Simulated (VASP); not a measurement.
# Te (P3_221) in VASP: further runs

The runs below take Te through single point, with PBE+D3(BJ).

Everything below comes from runs of VASP 6.6.1. Logs are shortened: lines on timing, memory, paths and dates and some standing lists are left out, and cuts for length are marked.

### Step 1. The cell of the first run

Symmetry: P3_221, No. 154, trigonal system. The conventional cell has a = 4.318 Å, b = 4.318 Å, c = 5.967 Å, α = 90.00°, β = 90.00°, γ = 120.00°. Te (site symmetry 2) has 6 Te at 2.91 to 3.35 Å within 3.8 Å.

### Step 2. Single point, PBE+D3(BJ)

INCAR reads:

```
PREC = Accurate
ENCUT = 520
EDIFF = 1E-6
ISMEAR = 0
SIGMA = 0.01
LREAL = False
LASPH = True
NELM = 80
ALGO = Normal
ISIF = 2
LWAVE = False
LCHARG = False
GGA = PE
IVDW = 12
NBANDS = 16
```

KPOINTS reads:

```
regular mesh
0
Gamma
  9 9 6
```

POSCAR reads:

```
Te
1.0
    4.3181152205      0.0000000000      0.0000000000
   -2.1590576102      3.7395974774      0.0000000000
    0.0000000000      0.0000000000      5.9667206029
Te
3
Direct
    0.2846813417      0.0000000000      0.1666666667
    0.0000000000      0.2846813417      0.8333333333
    0.7153186583      0.7153186583      0.5000000000
```

Potentials or basis: VASP PAW PBE potentials, release 64 (Te).

Launch:

```bash
$ cat potpaw_PBE.64/Te/POTCAR > POTCAR
$ mpirun -np 1 vasp_std > vasp.out
```

OUTCAR:

```text
PREC = Accurate
   ENCUT = 520
   EDIFF = 1E-6
   ISMEAR = 0
   LREAL = False
   LASPH = True
   NELM = 80
   ISIF = 2
   GGA = PE
   IVDW = 12
 IVDW          = 12

 ion  position               nearest neighbor table
   1  0.285  0.000  0.167-   3 2.91   2 2.91   3 3.35   3 3.35   2 3.35   2 3.35
   2  0.000  0.285  0.833-   3 2.91   1 2.91   3 3.35   3 3.35   1 3.35   1 3.35
   3  0.715  0.715  0.500-   2 2.91   1 2.91   2 3.35   1 3.35   1 3.35   2 3.35

  LATTYP: Found a hexagonal cell.
 ALAT       =     4.3181152205
 C/A-ratio  =     1.3817881873

  Lattice vectors:

 A1 = (   4.3181152205,   0.0000000000,   0.0000000000)
 A2 = (  -2.1590576102,   3.7395974774,   0.0000000000)
 A3 = (   0.0000000000,   0.0000000000,   5.9667206029)

Analysis of symmetry for initial positions (statically):
=====================================================================
 Subroutine PRICEL returns:
 Original cell was already a primitive cell.

 Routine SETGRP: Setting up the symmetry group for a
 hexagonal supercell.

 Subroutine GETGRP returns: Found  6 space group operations
 (whereof  2 operations were pure point group operations)
 out of a pool of 24 trial point group operations.

The static configuration has the point symmetry C_2 .
 The point group associated with its full space group is D_3 .

Analysis of symmetry for dynamics (positions and initial velocities):
=====================================================================
 Subroutine PRICEL returns:
 Original cell was already a primitive cell.

 Routine SETGRP: Setting up the symmetry group for a
 hexagonal supercell.

 Subroutine GETGRP returns: Found  6 space group operations
 (whereof  2 operations were pure point group operations)
 out of a pool of 24 trial point group operations.

The dynamic configuration has the point symmetry C_2 .
 The point group associated with its full space group is D_3 .

 Subroutine INISYM returns: Found  6 space group operations
 (whereof  2 operations are pure point group operations),
 and found     1 'primitive' translations

----------------------------------------------------------------------------------------

                                     Primitive cell

  volume of cell :      96.3507

  direct lattice vectors                    reciprocal lattice vectors
     4.318115221  0.000000000  0.000000000     0.231582519  0.133704230  0.000000000
    -2.159057610  3.739597477  0.000000000     0.000000000  0.267408459  0.000000000
     0.000000000  0.000000000  5.966720603     0.000000000  0.000000000  0.167596250

  length of vectors
     4.318115221  4.318115220  5.966720603     0.267408459  0.267408459  0.167596250

  position of ions in fractional coordinates (direct lattice)
     0.284681342  0.000000000  0.166666667
     0.000000000  0.284681342  0.833333333
     0.715318658  0.715318658  0.500000000

  ion indices of the primitive-cell ions
   primitive index   ion index
                 1           1
                 2           2
                 3           3

----------------------------------------------------------------------------------------

 KPOINTS: regular mesh

Automatic generation of k-mesh.
 Grid dimensions read from file:
 generate k-points for:    9    9    6

 Generating k-lattice:

  Cartesian coordinates                     Fractional coordinates (reciprocal lattice)
     0.025731391  0.014856026  0.000000000     0.111111111  0.000000000  0.000000000
     0.000000000  0.029712051  0.000000000     0.000000000  0.111111111  0.000000000
     0.000000000  0.000000000  0.027932708     0.000000000  0.000000000  0.166666667

  Length of vectors
     0.029712051  0.029712051  0.027932708

  Shift w.r.t. Gamma in fractional coordinates (k-lattice)
     0.000000000  0.000000000  0.000000000

 Subroutine IBZKPT returns following result:
 ===========================================

 Found     62 irreducible k-points:

 Following reciprocal coordinates:
            Coordinates               Weight
  0.000000  0.000000  0.000000      1.000000
  0.111111  0.000000  0.000000      6.000000
  0.222222  0.000000  0.000000      6.000000
  0.333333  0.000000  0.000000      6.000000
  0.444444  0.000000  0.000000      6.000000
  0.111111  0.111111  0.000000      6.000000
[... 16 lines left out ...]
  0.222222  0.111111  0.166667     12.000000
 -0.111111  0.333333  0.166667     12.000000
 [... further k-points ...]
   k-points           NKPTS =     62   k-points in BZ     NKDIM =     62   number of bands    NBANDS=     16
   number of dos      NEDOS =    301   number of ions     NIONS =      3
   total plane-waves  NPLWV =  49152
   dimension x,y,z NGX =    32 NGY =   32 NGZ =   48
   dimension x,y,z NGXF=    64 NGYF=   64 NGZF=   96
   ions per type =               3
   NGX,Y,Z   is equivalent  to a cutoff of  12.32, 12.32, 13.37 a.u.
   NGXF,Y,Z  is equivalent  to a cutoff of  24.64, 24.64, 26.75 a.u.
 SYSTEM =  unknown system
   PREC   = accura    normal or accurate (medium, high low for compatibility)
   ISTART =      0    job   : 0-new  1-cont  2-samecut
   ICHARG =      2    charge: 1-file 2-atom 10-const
   ISPIN  =      1    spin polarized calculation?
   LNONCOLLINEAR =      F non collinear calculations
   LSORBIT =      F    spin-orbit coupling
   LASPH  =      T    aspherical Exc in radial PAW
   ENCUT  =  520.0 eV  38.22 Ry    6.18 a.u.   8.03  8.03 11.09*2*pi/ulx,y,z
   NELM   =     80;   NELMIN=  2; NELMDL= -5     # of ELM steps
   EDIFF  = 0.1E-05   stopping-criterion for ELM
   LREAL  =      F    real-space projection
   EDIFFG = 0.1E-04   stopping-criterion for IOM
   NSW    =      0    number of steps for IOM
   IBRION =     -1    ionic relax: 0-MD 1-quasi-New 2-CG
   NFREE  =      0    steps in history (QN), initial steepest desc. (CG)
   ISIF   =      2    stress and relaxation
   ISYM   =      2    0-nonsym 1-usesym 2-fastsym
   POTIM  = 0.5000    time-step for ionic-motion
   TEBEG  =    0.0;   TEEND  =   0.0 temperature during run
   PSTRESS=    0.0 pullay stress
   NELECT =      18.0000    total number of electrons
   NUPDOWN=      -1.0000    fix difference up-down
   EMIN   =  10.00;   EMAX   =-10.00  energy-range for DOS
   EFERMI =   0.00;   METHOD = LEGACY
   ISMEAR =     0;   SIGMA  =   0.01  broadening in eV -4-tet -1-fermi 0-gaus
   EFERMI_NEDOS =   21; number of points for ismear=-14 and -15
   IALGO  =     38    algorithm
   IMIX   =      4    mixing-type and parameters
     AMIX     =   0.40;   BMIX     =  1.00
     AMIX_MAG =   1.60;   BMIX_MAG =  1.00
  volume/ion in A,a.u.               =      32.12       216.74
  Fermi-wavevector in a.u.,A,eV,Ry     =   0.935867  1.768532 11.916619  0.875847
  Thomas-Fermi vector in A             =   2.062818
   LORBIT       =      0    0 simple, 1 ext, 2 COOP (PROOUT), +10 PAW based schemes
   GGA     = PE    functional components
   LHFCALC =     F    Hartree Fock is set to
   AEXX    =    0.0000 exact exchange contribution
   IVDW    =    12    specifies the selected vdW correction
   LEPSILON=     F    determine dielectric tensor
   LRPA    =     F    only Hartree local field effects (RPA)
 non-spin polarized calculation
 Gauss-broadening in eV      SIGMA  =   0.01
  energy-cutoff  :      520.00
  volume of cell :       96.35
 maximum number of plane-waves:      2618
   NGX = 17   NGY = 17   NGZ = 23

 number of electron      17.9999998 magnetization

 Free energy of the ion-electron system (eV)
  ---------------------------------------------------
  ext. energy  EPLUGINS =         0.00000000
  ---------------------------------------------------
  free energy    TOTEN  =        -9.37553156 eV

  energy without entropy =       -9.37550238  energy(sigma->0) =       -9.37551697

 E-fermi :   6.6886     XC(G=0):  -9.3436

 val. band max:        6.6783162123   @ k =   0.3333   0.3333   0.5000
 cond. band min:       6.6961578471   @ k =   0.3333   0.3333   0.5000
 fundamental gap:      0.0178416348
 Fermi energy:         6.6886461958

 k-point     1 :       0.0000    0.0000    0.0000
  band No.  band energies     occupation
      1      -7.2085      2.00000
      2      -3.8366      2.00000
      3      -3.8366      2.00000
      4       3.7415      2.00000
      5       4.0896      2.00000
      6       4.0896      2.00000
[... 8 lines left out ...]
     15      12.7920      0.00000
     16      12.7920      0.00000

 k-point     2 :       0.1111    0.0000    0.0000
  band No.  band energies     occupation
      1      -7.1097      2.00000
      2      -3.8467      2.00000
      3      -3.8040      2.00000
      4       2.9284      2.00000
      5       3.5107      2.00000
      6       3.7511      2.00000
[... 8 lines left out ...]
     15      12.7054      0.00000
     16      12.9788      0.00000

 k-point     3 :       0.2222    0.0000    0.0000
  band No.  band energies     occupation
      1      -6.8222      2.00000
      2      -3.9398      2.00000
      3      -3.7121      2.00000
      4       1.9752      2.00000
      5       2.7849      2.00000
      6       3.2701      2.00000
[... 8 lines left out ...]
     15      12.9561      0.00000
     16      13.7025      0.00000

 k-point     4 :       0.3333    0.0000    0.0000
  band No.  band energies     occupation
      1      -6.3837      2.00000
      2      -4.2261      2.00000
      3      -3.5921      2.00000
      4       1.5456      2.00000
      5       2.2187      2.00000
      6       2.8878      2.00000
[... 8 lines left out ...]
     15      13.8254      0.00000
     16      14.6389      0.00000
[... 324 lines left out ...]
 k-point    22 :       0.1111    0.1111    0.1667
  band No.  band energies     occupation
      1      -6.8193      2.00000
      2      -4.6620      2.00000
      3      -3.0035      2.00000
      4       2.3964      2.00000
      5       2.6747      2.00000
      6       3.7530      2.00000
[... 8 lines left out ...]
     15      12.7950      0.00000
     16      13.2159      0.00000

 k-point    23 :       0.2222    0.1111    0.1667
  band No.  band energies     occupation
      1      -6.4540      2.00000
      2      -4.6110      2.00000
      3      -3.1720      2.00000
      4       1.5625      2.00000
      5       2.1924      2.00000
      6       3.2057      2.00000
[... 8 lines left out ...]
     15      13.7821      0.00000
     16      14.6365      0.00000

 k-point    24 :      -0.1111    0.3333    0.1667
  band No.  band energies     occupation
      1      -6.4663      2.00000
      2      -4.4921      2.00000
      3      -3.3636      2.00000
      4       1.9669      2.00000
      5       2.3636      2.00000
      6       3.4932      2.00000
[... 8 lines left out ...]
     15      13.2020      0.00000
     16      13.8363      0.00000

 [... further k-points ...]

------------------------ aborting loop because EDIFF is reached ----------------------------------------

 Edisp (eV)   -1.36914

 E8    (eV) :    -0.6289

  FORCE on cell =-STRESS in cart. coord.  units (eV):
  Direction    XX          YY          ZZ          XY          YZ          ZX
  --------------------------------------------------------------------------------------
  -------------------------------------------------------------------------------------
  Total      -0.01576    -0.01576     0.01380    -0.00000     0.00000    -0.00000
  in kB      -0.26213    -0.26213     0.22941    -0.00000     0.00000    -0.00000
  external pressure =       -0.10 kB  Pullay stress =        0.00 kB

 VOLUME and BASIS-vectors are now :
 -----------------------------------------------------------------------------
  energy-cutoff  :      520.00
  volume of cell :       96.35
      direct lattice vectors                 reciprocal lattice vectors
     4.318115221  0.000000000  0.000000000     0.231582519  0.133704230  0.000000000
    -2.159057610  3.739597477  0.000000000     0.000000000  0.267408459  0.000000000
     0.000000000  0.000000000  5.966720603     0.000000000  0.000000000  0.167596250

 POSITION                                       TOTAL-FORCE (eV/Angst)
 -----------------------------------------------------------------------------------
      1.22929      0.00000      0.99445         0.009098     -0.000000      0.000000
     -0.61464      1.06459      4.97227        -0.004549      0.007879      0.000000
      1.54441      2.67500      2.98336        -0.004549     -0.007879      0.000000
 -----------------------------------------------------------------------------------
    total drift:                               -0.000000      0.000000      0.000000

  FREE ENERGIE OF THE ION-ELECTRON SYSTEM (eV)
  ---------------------------------------------------
  free  energy   TOTEN  =       -10.7446750213 eV

  energy  without entropy=      -10.7446458412  energy(sigma->0) =      -10.74466043
```

Wall time 24 s (1 thread of Intel Xeon 6975P-C (Granite Rapids), shared host); peak memory 0.25 GiB.

Results:

| Quantity | Value |
| --- | --- |
| Free energy | -10.7447 eV |
| Pressure | 0.0 GPa |
| Largest force | 0.009 eV/Å |
| Band gap on the k mesh | 0.02 eV, direct |
| Dispersion energy per atom | -0.456 eV |

Forces in eV/Å, atoms in the order of the input:
```
Te   0.009  0.000  0.000
Te  -0.005  0.008  0.000
Te  -0.005 -0.008  0.000
```

Levels at points of the mesh, in eV from the valence-band top:
| k point | band 5 | band 6 | band 7 | band 8 | band 9 | band 10 | band 11 | band 12 | band 13 | band 14 |
| --- | --- | --- | --- | --- | --- | --- | --- | --- | --- | --- |
| (0.00, 0.00, 0.00) | -2.59 | -2.59 | -1.77 | -1.77 | -1.15 | 0.99 | 0.99 | 1.69 | 4.87 | 4.87 |
| (0.00, 0.00, 0.50) | -2.66 | -2.66 | -1.28 | -0.85 | -0.85 | 0.25 | 0.34 | 0.34 | 3.70 | 5.08 |

Caveat: spin-orbit coupling is left out, which moves the levels of the heavy elements. A k mesh can miss the band edges.

### Step 3. Single point, PBE+D3(BJ)

INCAR reads:

```
SYSTEM = Te
PREC = Accurate
ENCUT = 520
EDIFF = 1E-6
ISMEAR = 0
SIGMA = 0.1
LREAL = .FALSE.
LASPH = .TRUE.
NELM = 60
ALGO = Normal
ISIF = 2
LWAVE = .FALSE.
LCHARG = .FALSE.
GGA = PE
IVDW = 12
NBANDS = 16
```

KPOINTS reads:

```
Automatic mesh
0
G
  12 12 8
  0 0 0
```

POSCAR is that of step 2.

Potentials or basis: VASP PAW PBE potentials, release 64 (Te).

Launch:

```bash
$ cat potpaw_PBE.64/Te/POTCAR > POTCAR
$ mpirun -np 1 vasp_std > vasp.out
```

Wall time 62 s (1 thread of Intel Xeon 6975P-C (Granite Rapids), shared host); peak memory 0.32 GiB.

Results (log left out):

```
Free energy                : -10.7462 eV
Pressure                   : 0.0 GPa
Largest force              : 0.012 eV/Å
Dispersion energy per atom : -0.456 eV
```

Forces in eV/Å, atoms in the order of the input:
```
Te   0.012  0.000  0.000
Te  -0.006  0.011  0.000
Te  -0.006 -0.011  0.000
```

Levels at points of the mesh, in eV from the Fermi level:
```
           k point  band 7  band 8  band 9  band 10  band 11  band 12
(0.00, 0.00, 0.00)   -1.81   -1.81   -1.18     0.95     0.95     1.65
(0.50, 0.00, 0.00)   -3.91   -0.87   -0.76     0.53     0.55     2.46
(0.00, 0.00, 0.50)   -1.31   -0.89   -0.89     0.21     0.30     0.30
(0.50, 0.00, 0.50)   -2.80   -2.54   -0.36     0.33     1.98     2.62
```

Caveat: spin-orbit coupling is left out, which moves the levels of the heavy elements; pairwise dispersion overbinds metals, which lowers pressure and volume.

### Step 4. Single point, PBE+D3(BJ)

INCAR reads:

```
SYSTEM = Te
  ALGO = Normal
  EDIFF = 1E-6
  ENCUT = 520
  GGA = PE
  ISIF = 2
  ISMEAR = 0
  IVDW = 12
  LASPH = .True.
  LCHARG = .True.
  LELF = .True.
  LREAL = .False.
  LVHAR = .True.
  LWAVE = .False.
  NBANDS = 16
  NELM = 60
  PREC = Accurate
  SIGMA = 0.1
```

KPOINTS reads:

```
k-points
0
Gamma
  9 9 6
  0 0 0
```

POSCAR reads:

```
Te
1.0
    4.3181152236      0.0000000000      0.0000000000
   -2.1590576118      3.7395974801      0.0000000000
    0.0000000000      0.0000000000      5.9667206251
Te
3
Direct
    0.0000000000      0.2846813401      0.1666666667
    0.7153186599      0.7153186599      0.8333333333
    0.2846813401      0.0000000000      0.5000000000
```

Launch:

```bash
$ cat potpaw_PBE.64/Te/POTCAR > POTCAR
$ mpirun -np 1 vasp_std > vasp.out
```

Run time: 69 s. Hardware: 1 thread of Intel Xeon Platinum 8375C at 2.90GHz (Ice Lake), shared host; peak memory 0.26 GiB.

Results (log left out):

```
Free energy                : -10.7452 eV
Pressure                   : 0.0 GPa
Largest force              : 0.009 eV/Å
Dispersion energy per atom : -0.456 eV
```

Forces on the atoms (eV/Å):
```
Te  -0.004  0.008  0.000
Te  -0.004 -0.008  0.000
Te   0.009  0.000  0.000
```

Stress tensor (GPa, compression positive):
```
-0.04  0.00  0.00
 0.00 -0.04  0.00
 0.00  0.00  0.05
```

Levels at points of the mesh, in eV from the Fermi level:
| k point | band 5 | band 6 | band 7 | band 8 | band 9 | band 10 | band 11 | band 12 | band 13 | band 14 |
| --- | --- | --- | --- | --- | --- | --- | --- | --- | --- | --- |
| (0.00, 0.00, 0.00) | -2.63 | -2.63 | -1.81 | -1.81 | -1.18 | 0.95 | 0.95 | 1.65 | 4.83 | 4.83 |
| (0.00, 0.00, 0.50) | -2.70 | -2.70 | -1.31 | -0.89 | -0.89 | 0.21 | 0.30 | 0.30 | 3.66 | 5.05 |

Caveat: spin-orbit coupling is left out, which moves the levels of the heavy elements; pairwise dispersion overbinds metals, which lowers pressure and volume.

### Step 5. Single point, PBE+D3(BJ)

INCAR reads:

```
PREC = Accurate
ENCUT = 520
EDIFF = 1E-6
ISMEAR = 0
SIGMA = 0.01
LREAL = False
LASPH = True
NELM = 80
ALGO = Normal
ISIF = 2
LWAVE = False
LCHARG = False
GGA = PE
IVDW = 12
NBANDS = 16
```

KPOINTS reads:

```
regular mesh
0
Gamma
  9 9 6
```

POSCAR reads:

```
Te
1.0
    4.3181152236      0.0000000000      0.0000000000
   -2.1590576118      3.7395974801      0.0000000000
    0.0000000000      0.0000000000      5.9667206251
Te
3
Direct
    0.2846813401      0.0000000000      0.1666666667
    0.0000000000      0.2846813401      0.8333333333
    0.7153186599      0.7153186599      0.5000000000
```

Launch:

```bash
$ cat potpaw_PBE.64/Te/POTCAR > POTCAR
$ mpirun -np 1 vasp_std > vasp.out
```

It took 2.4 min on 1 thread of Oxide Virtual Turin-like, shared host; peak memory 0.22 GiB.

The run converged. Its results:

```yaml
Free_energy: -10.7447 eV
Pressure: 0.0 GPa
Largest_force: 0.009 eV/Å
Band_gap_on_the_k_mesh: 0.02 eV, direct
Dispersion_energy_per_atom: -0.456 eV
```

Forces in eV/Å, atoms in the order of the input:
```
Te   0.009  0.000  0.000
Te  -0.005  0.008  0.000
Te  -0.005 -0.008  0.000
```

Levels at points of the mesh, in eV from the valence-band top:
```
           k point  band 5  band 6  band 7  band 8  band 9  band 10  band 11  band 12  band 13  band 14
(0.00, 0.00, 0.00)   -2.59   -2.59   -1.77   -1.77   -1.15     0.99     0.99     1.69     4.87     4.87
(0.00, 0.00, 0.50)   -2.66   -2.66   -1.28   -0.85   -0.85     0.25     0.34     0.34     3.70     5.08
```

Caveat: spin-orbit coupling is left out, which moves the levels of the heavy elements.

### Step 6. The runs side by side

| k mesh | smearing | pressure (GPa) | largest force (eV/Å) |
| --- | --- | --- | --- |
| 9 × 9 × 6 | gaussian 0.01 eV | 0.0 | 0.01 |
| 12 × 12 × 8 | gaussian 0.1 eV | 0.0 | 0.01 |
| 9 × 9 × 6 | gaussian 0.1 eV | 0.0 | 0.01 |

Alike in all rows: task single point; level PBE+D3(BJ); potentials or basis VASP PAW PBE potentials, release 64 (Te); no spin polarisation; cell a = 4.318, b = 4.318, c = 5.967 Å, angles 90.0, 90.0, 120.0°, 3 atoms; cutoff (eV) 520.

Caveats: spin-orbit coupling is left out, which moves the levels of the heavy elements; pairwise dispersion overbinds metals, which lowers pressure and volume (some runs).

Absolute energies hang on the potentials; compare differences alone.
